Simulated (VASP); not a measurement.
# Si7B (Pm-3m) in VASP: a series of runs

The runs below take Si7B through single point, with PBE.

All numbers are computed with VASP 6.6.1; they aren't measurements. Logs are shortened: lines on timing, memory, paths and dates and some standing lists are left out, and cuts for length are marked.

## Step 1: The cell of the first run

Symmetry: Pm-3m, No. 221, cubic system. The conventional cell has a = 6.780 Å, b = 6.780 Å, c = 6.780 Å, α = 90.00°, β = 90.00°, γ = 90.00°. Within 2.9 Å of Si (site symmetry 4mm) lie 2 Si at 2.23 to 2.28 Å. Within 3.0 Å of Si (site symmetry m-3m) lie 6 Si at 2.28 Å.

The cell was generated, and may not be a known phase.

## Step 2: Single point, PBE

INCAR

```
SYSTEM = Si7B
PREC = Accurate ; ENCUT = 500
EDIFF = 1E-6 ; ISMEAR = 0
SIGMA = 0.2 ; LREAL = .False.
LASPH = .True. ; NELM = 120
ALGO = Normal ; ISIF = 2
LWAVE = .False. ; LCHARG = .False.
GGA = PE ; NBANDS = 26
GGA_COMPAT = .False.
```

KPOINTS

```
regular mesh
0
Gamma
  3 3 3
  0 0 0
```

POSCAR

```
Si7B
1.0
    6.7800363927      0.0000000000      0.0000000000
    0.0000000000      6.7800363927      0.0000000000
    0.0000000000      0.0000000000      6.7800363927
Si B
7 1
Direct
    0.8358436017      0.5000000000      0.5000000000
    0.1641563983      0.5000000000      0.5000000000
    0.5000000000      0.8358436017      0.5000000000
    0.5000000000      0.1641563983      0.5000000000
    0.5000000000      0.5000000000      0.8358436017
    0.5000000000      0.5000000000      0.1641563983
    0.5000000000      0.5000000000      0.5000000000
    0.0000000000      0.0000000000      0.0000000000
```

Potentials or basis: VASP PAW PBE potentials, release 64 (Si, B).

Started as:

```
$ cat potpaw_PBE.64/Si/POTCAR potpaw_PBE.64/B/POTCAR > POTCAR
$ mpirun -np 1 vasp_std > vasp.out
```

OUTCAR:

```text
SYSTEM = Si7B
   PREC = Accurate
   ENCUT = 500
   EDIFF = 1E-6
   ISMEAR = 0
   LREAL = .False.
   LASPH = .True.
   NELM = 120
   ISIF = 2
   GGA = PE

 ion  position               nearest neighbor table
   1  0.836  0.500  0.500-   2 2.23   7 2.28
   2  0.164  0.500  0.500-   1 2.23   7 2.28
   3  0.500  0.836  0.500-   4 2.23   7 2.28
   4  0.500  0.164  0.500-   3 2.23   7 2.28
   5  0.500  0.500  0.836-   6 2.23   7 2.28
   6  0.500  0.500  0.164-   5 2.23   7 2.28
   7  0.500  0.500  0.500-   1 2.28   2 2.28   3 2.28   4 2.28   5 2.28   6 2.28
   8  0.000  0.000  0.000-

  LATTYP: Found a simple cubic cell.
 ALAT       =     6.7800363927

  Lattice vectors:

 A1 = (   6.7800363927,   0.0000000000,   0.0000000000)
 A2 = (   0.0000000000,   6.7800363927,   0.0000000000)
 A3 = (   0.0000000000,   0.0000000000,   6.7800363927)

Analysis of symmetry for initial positions (statically):
=====================================================================
 Subroutine PRICEL returns:
 Original cell was already a primitive cell.

 Routine SETGRP: Setting up the symmetry group for a
 simple cubic supercell.

 Subroutine GETGRP returns: Found 48 space group operations
 (whereof 48 operations were pure point group operations)
 out of a pool of 48 trial point group operations.

The static configuration has the point symmetry O_h .

Analysis of symmetry for dynamics (positions and initial velocities):
=====================================================================
 Subroutine PRICEL returns:
 Original cell was already a primitive cell.

 Routine SETGRP: Setting up the symmetry group for a
 simple cubic supercell.

 Subroutine GETGRP returns: Found 48 space group operations
 (whereof 48 operations were pure point group operations)
 out of a pool of 48 trial point group operations.

The dynamic configuration has the point symmetry O_h .

 Subroutine INISYM returns: Found 48 space group operations
 (whereof 48 operations are pure point group operations),
 and found     1 'primitive' translations

----------------------------------------------------------------------------------------

                                     Primitive cell

  volume of cell :     311.6708

  direct lattice vectors                    reciprocal lattice vectors
     6.780036393  0.000000000  0.000000000     0.147491834  0.000000000  0.000000000
     0.000000000  6.780036393  0.000000000     0.000000000  0.147491834  0.000000000
     0.000000000  0.000000000  6.780036393     0.000000000  0.000000000  0.147491834

  length of vectors
     6.780036393  6.780036393  6.780036393     0.147491834  0.147491834  0.147491834

  position of ions in fractional coordinates (direct lattice)
     0.835843602  0.500000000  0.500000000
     0.164156398  0.500000000  0.500000000
     0.500000000  0.835843602  0.500000000
     0.500000000  0.164156398  0.500000000
     0.500000000  0.500000000  0.835843602
     0.500000000  0.500000000  0.164156398
     0.500000000  0.500000000  0.500000000
     0.000000000  0.000000000  0.000000000

  ion indices of the primitive-cell ions
   primitive index   ion index
                 1           1
                 2           2
                 3           3
                 4           4
                 5           5
                 6           6
                 7           7
                 8           8

----------------------------------------------------------------------------------------

 KPOINTS: regular mesh

Automatic generation of k-mesh.
 Grid dimensions read from file:
 generate k-points for:    3    3    3

 Generating k-lattice:

  Cartesian coordinates                     Fractional coordinates (reciprocal lattice)
     0.049163945  0.000000000  0.000000000     0.333333333  0.000000000  0.000000000
     0.000000000  0.049163945  0.000000000     0.000000000  0.333333333  0.000000000
     0.000000000  0.000000000  0.049163945     0.000000000  0.000000000  0.333333333

  Length of vectors
     0.049163945  0.049163945  0.049163945

  Shift w.r.t. Gamma in fractional coordinates (k-lattice)
     0.000000000  0.000000000  0.000000000

 Subroutine IBZKPT returns following result:
 ===========================================

 Found      4 irreducible k-points:

 Following reciprocal coordinates:
            Coordinates               Weight
  0.000000  0.000000  0.000000      1.000000
  0.333333  0.000000  0.000000      6.000000
  0.333333  0.333333  0.000000     12.000000
  0.333333  0.333333  0.333333      8.000000
   k-points           NKPTS =      4   k-points in BZ     NKDIM =      4   number of bands    NBANDS=     26
   number of dos      NEDOS =    301   number of ions     NIONS =      8
   total plane-waves  NPLWV = 125000
   dimension x,y,z NGX =    50 NGY =   50 NGZ =   50
   dimension x,y,z NGXF=   100 NGYF=  100 NGZF=  100
   ions per type =               7   1
   NGX,Y,Z   is equivalent  to a cutoff of  12.26, 12.26, 12.26 a.u.
   NGXF,Y,Z  is equivalent  to a cutoff of  24.52, 24.52, 24.52 a.u.
 SYSTEM =  Si7B
   PREC   = accura    normal or accurate (medium, high low for compatibility)
   ISTART =      0    job   : 0-new  1-cont  2-samecut
   ICHARG =      2    charge: 1-file 2-atom 10-const
   ISPIN  =      1    spin polarized calculation?
   LNONCOLLINEAR =      F non collinear calculations
   LSORBIT =      F    spin-orbit coupling
   LASPH  =      T    aspherical Exc in radial PAW
   ENCUT  =  500.0 eV  36.75 Ry    6.06 a.u.  12.36 12.36 12.36*2*pi/ulx,y,z
   NELM   =    120;   NELMIN=  2; NELMDL= -5     # of ELM steps
   EDIFF  = 0.1E-05   stopping-criterion for ELM
   LREAL  =      F    real-space projection
   EDIFFG = 0.1E-04   stopping-criterion for IOM
   NSW    =      0    number of steps for IOM
   IBRION =     -1    ionic relax: 0-MD 1-quasi-New 2-CG
   NFREE  =      0    steps in history (QN), initial steepest desc. (CG)
   ISIF   =      2    stress and relaxation
   ISYM   =      2    0-nonsym 1-usesym 2-fastsym
   POTIM  = 0.5000    time-step for ionic-motion
   TEBEG  =    0.0;   TEEND  =   0.0 temperature during run
   PSTRESS=    0.0 pullay stress
   NELECT =      31.0000    total number of electrons
   NUPDOWN=      -1.0000    fix difference up-down
   EMIN   =  10.00;   EMAX   =-10.00  energy-range for DOS
   EFERMI =   0.00;   METHOD = LEGACY
   ISMEAR =     0;   SIGMA  =   0.20  broadening in eV -4-tet -1-fermi 0-gaus
   EFERMI_NEDOS =   21; number of points for ismear=-14 and -15
   IALGO  =     38    algorithm
   IMIX   =      4    mixing-type and parameters
     AMIX     =   0.40;   BMIX     =  1.00
     AMIX_MAG =   1.60;   BMIX_MAG =  1.00
  volume/ion in A,a.u.               =      38.96       262.91
  Fermi-wavevector in a.u.,A,eV,Ry     =   0.758514  1.433383  7.828015  0.575343
  Thomas-Fermi vector in A             =   1.857101
   LORBIT       =      0    0 simple, 1 ext, 2 COOP (PROOUT), +10 PAW based schemes
   GGA     = PE    functional components
   LHFCALC =     F    Hartree Fock is set to
   AEXX    =    0.0000 exact exchange contribution
   IVDW    =     0    specifies the selected vdW correction
   LEPSILON=     F    determine dielectric tensor
   LRPA    =     F    only Hartree local field effects (RPA)
 non-spin polarized calculation
 Gauss-broadening in eV      SIGMA  =   0.20
  energy-cutoff  :      500.00
  volume of cell :      311.67
 maximum number of plane-waves:      7922
 NGX is ok and might be reduce to    50

 number of electron      31.0000000 magnetization

 Free energy of the ion-electron system (eV)
  ---------------------------------------------------
  ext. energy  EPLUGINS =         0.00000000
  ---------------------------------------------------
  free energy    TOTEN  =       -27.83676579 eV

  energy without entropy =      -27.68274067  energy(sigma->0) =      -27.75975323

 E-fermi :   0.5410     XC(G=0):  -6.4950

 val. band max:        0.4218944694   @ k =   0.3333   0.0000   0.0000
 cond. band min:       0.6848543352   @ k =   0.3333   0.3333   0.0000
 fundamental gap:      0.2629598658
 Fermi energy:         0.5409625846

 k-point     1 :       0.0000    0.0000    0.0000
  band No.  band energies     occupation
      1     -11.2488      2.00000
      2      -7.6959      2.00000
      3      -7.6959      2.00000
      4      -6.6329      2.00000
      5      -6.6329      2.00000
      6      -6.6329      2.00000
[... 18 lines left out ...]
     25       2.3519      0.00000
     26       2.7528      0.00000

 k-point     2 :       0.3333    0.0000    0.0000
  band No.  band energies     occupation
      1     -11.1678      2.00000
      2      -8.3557      2.00000
      3      -7.6938      2.00000
      4      -6.9249      2.00000
      5      -6.6187      2.00000
      6      -6.6187      2.00000
[... 18 lines left out ...]
     25       2.3875      0.00000
     26       4.2785      0.00000

 k-point     3 :       0.3333    0.3333    0.0000
  band No.  band energies     occupation
      1     -11.0808      2.00000
      2      -8.3764      2.00000
      3      -8.3070      2.00000
      4      -7.3023      2.00000
      5      -6.6046      2.00000
      6      -5.1945      2.00000
[... 18 lines left out ...]
     25       3.7512      0.00000
     26       4.2587      0.00000

 k-point     4 :       0.3333    0.3333    0.3333
  band No.  band energies     occupation
      1     -10.9863      2.00000
      2      -8.3711      2.00000
      3      -8.3711      2.00000
      4      -8.2094      2.00000
      5      -5.1919      2.00000
      6      -4.9824      2.00000
[... 18 lines left out ...]
     25       3.7545      0.00000
     26       3.7545      0.00000

------------------------ aborting loop because EDIFF is reached ----------------------------------------

  FORCE on cell =-STRESS in cart. coord.  units (eV):
  Direction    XX          YY          ZZ          XY          YZ          ZX
  --------------------------------------------------------------------------------------
  -------------------------------------------------------------------------------------
  Total        1.0263719      1.0263719      1.0263719      0.0000000     -0.0000000      0.0000000
  in kB        5.2761759      5.2761759      5.2761759      0.0000000     -0.0000000      0.0000000
  external PRESSURE =       5.2761759 kB  Pullay stress =       0.0000000 kB

 VOLUME and BASIS-vectors are now :
 -----------------------------------------------------------------------------
  energy-cutoff  :      500.00
  volume of cell :      311.67
      direct lattice vectors                 reciprocal lattice vectors
     6.780036393  0.000000000  0.000000000     0.147491834  0.000000000  0.000000000
     0.000000000  6.780036393  0.000000000     0.000000000  0.147491834  0.000000000
     0.000000000  0.000000000  6.780036393     0.000000000  0.000000000  0.147491834

 POSITION                                       TOTAL-FORCE (eV/Angst)
 -----------------------------------------------------------------------------------
      5.66705      3.39002      3.39002         0.081760     -0.000000     -0.000000
      1.11299      3.39002      3.39002        -0.081760      0.000000      0.000000
      3.39002      5.66705      3.39002         0.000000      0.081760      0.000000
      3.39002      1.11299      3.39002         0.000000     -0.081760     -0.000000
      3.39002      3.39002      5.66705         0.000000     -0.000000      0.081760
      3.39002      3.39002      1.11299         0.000000      0.000000     -0.081760
      3.39002      3.39002      3.39002         0.000000      0.000000      0.000000
      0.00000      0.00000      0.00000         0.000000      0.000000      0.000000
 -----------------------------------------------------------------------------------
    total drift:                               -0.000000      0.000000      0.000000

  FREE ENERGIE OF THE ION-ELECTRON SYSTEM (eV)
  ---------------------------------------------------
  free  energy   TOTEN  =       -27.8367657900 eV

  energy  without entropy=      -27.6827406678  energy(sigma->0) =      -27.75975323
```

It took 45 s on 1 thread of Intel Xeon 8481C, shared host; peak memory 0.34 GiB.

Results:

- Free energy: -27.8368 eV
- Pressure: 0.5 GPa
- Largest force: 0.082 eV/Å
- Band gap on the k mesh: zero (an odd number of electrons rules out a gap without spin polarisation)

Forces in eV/Å, atoms in the order of the input:
```
Si   0.082  0.000  0.000
Si  -0.082  0.000  0.000
Si   0.000  0.082  0.000
Si   0.000 -0.082  0.000
Si   0.000  0.000  0.082
Si   0.000  0.000 -0.082
Si   0.000  0.000  0.000
B    0.000  0.000  0.000
```

Caveat: an odd number of electrons without spin polarisation forces a metal; a magnetic or distorted state may lie lower.

## Step 3: Single point, PBE

INCAR

```
SYSTEM = Si7B
PREC = Accurate
ENCUT = 500
EDIFF = 1E-6
ISMEAR = 0
SIGMA = 0.2
LREAL = .False.
LASPH = .True.
NELM = 120
ALGO = Normal
ISIF = 2
LWAVE = .False.
LCHARG = .False.
GGA = PE
NBANDS = 26
GGA_COMPAT = .False.
```

KPOINTS is that of step 2.

POSCAR

```
Si7B
1.0
    6.7779058670      0.0000000000      0.0000000000
    0.0000000000      6.7779058670      0.0000000000
    0.0000000000      0.0000000000      6.7779058670
Si B
7 1
Direct
    0.3360870173      0.0000000000      0.0000000000
    0.6639129827      0.0000000000      0.0000000000
    0.0000000000      0.3360870173      0.0000000000
    0.0000000000      0.6639129827      0.0000000000
    0.0000000000      0.0000000000      0.3360870173
    0.0000000000      0.0000000000      0.6639129827
    0.0000000000      0.0000000000      0.0000000000
    0.5000000000      0.5000000000      0.5000000000
```

Potentials or basis: VASP PAW PBE potentials, release 64 (Si, B).

Started as:

```
$ cat potpaw_PBE.64/Si/POTCAR potpaw_PBE.64/B/POTCAR > POTCAR
$ mpirun -np 1 vasp_std > vasp.out
```

Run time: 57 s. Hardware: 1 thread of AMD EPYC (Zen 3), shared host; peak memory 0.31 GiB.

The run converged. Its results:

```yaml
Free_energy: -27.8363 eV
Pressure: 0.6 GPa
Largest_force: 0.033 eV/Å
Band_gap_on_the_k_mesh: zero (an odd number of electrons rules out a gap without spin polarisation)
```

Forces on the atoms (eV/Å):
```
Si   0.033  0.000  0.000
Si  -0.033  0.000  0.000
Si   0.000  0.033  0.000
Si   0.000 -0.033  0.000
Si   0.000  0.000  0.033
Si   0.000  0.000 -0.033
Si   0.000  0.000  0.000
B    0.000  0.000  0.000
```

Levels at points of the mesh, in eV from the Fermi level:
```tsv
k point	band 12	band 13	band 14	band 15	band 16	band 17	band 18	band 19	band 20	band 21
(0.00, 0.00, 0.00)	-0.59	-0.59	-0.59	-0.43	-0.43	-0.43	-0.12	-0.12	0.44	0.44
```

Caveat: an odd number of electrons without spin polarisation forces a metal; a magnetic or distorted state may lie lower.

The gap in the log of VASP goes by the Fermi energy; the results here count the filled bands.